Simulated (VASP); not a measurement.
Here is a VASP 6.6.1 calculation.

POSCAR

```
CsI
1.0
    0.0000000000      4.3710249077      4.3710249077
    4.3710249077      0.0000000000      4.3710249077
    4.3710249077      4.3710249077      0.0000000000
Cs I
1 1
Direct
    0.0000000000      0.0000000000      0.0000000000
    0.2500000000      0.2500000000      0.2500000000
```

File INCAR.step1:

```
SYSTEM = CsI
ALGO = Normal
EDIFF = 1E-8
ENCUT = 500
GGA = PE
ISMEAR = 0
LASPH = .TRUE.
LCHARG = .FALSE.
LREAL = .FALSE.
LWAVE = .TRUE.
NELM = 60
PREC = Accurate
SIGMA = 0.01
```

File INCAR.step2:

```
SYSTEM = CsI
ALGO = Exact
EDIFF = 1E-8
ENCUT = 500
GGA = PE
ISMEAR = 0
ISTART = 1
LASPH = .TRUE.
LCHARG = .FALSE.
LOPTICS = .TRUE.
LREAL = .FALSE.
LWAVE = .TRUE.
NBANDS = 279
NELM = 1
PREC = Accurate
SIGMA = 0.01
```

Contents of INCAR.step3:

```
SYSTEM = CsI
ALGO = EVGW0
EDIFF = 1E-8
ENCUT = 500
ENCUTGW = 80.0
GGA = PE
ISMEAR = 0
ISTART = 1
LASPH = .TRUE.
LCHARG = .FALSE.
LREAL = .FALSE.
LWAVE = .FALSE.
NBANDS = 279
NBANDSGW = 16
NELMGW = 1
NOMEGA = 48
PREC = Accurate
PRECFOCK = Fast
SIGMA = 0.01
```

The input KPOINTS:

```
k-points
0
G
  4 4 4
  0 0 0
```

Potentials or basis: VASP PAW PBE potentials, release 64 (Cs_sv_GW, I_GW).

Command:

```bash
$ cat potpaw_PBE.64/Cs_sv_GW/POTCAR potpaw_PBE.64/I_GW/POTCAR > POTCAR
$ cp INCAR.step1 INCAR
$ mpirun -np 1 vasp_std > vasp.out
$ cp INCAR.step2 INCAR
$ mpirun -np 1 vasp_std > vasp.out
$ cp INCAR.step3 INCAR
$ mpirun -np 1 vasp_std > vasp.out
```

(1) What does it give for the quasiparticle gap?

(2) What does it give for the least direct quasiparticle gap?

(3) What does it give for the band gap of the starting levels on the mesh?

## Answers

(1) 6.02 eV.

(2) 6.15 eV.

(3) 3.71 eV.

Caveat: bands, screening cutoff and mesh are small and nothing is extrapolated, so the quasiparticle values aren't converged; spin-orbit coupling is left out, which moves the levels of the heavy elements.

The VASP run behind this (2 atoms in its input) took 21 min of wall time on one MPI rank of AMD EPYC 9R45 (Zen 5). The host was shared with other jobs, which can slow a run.
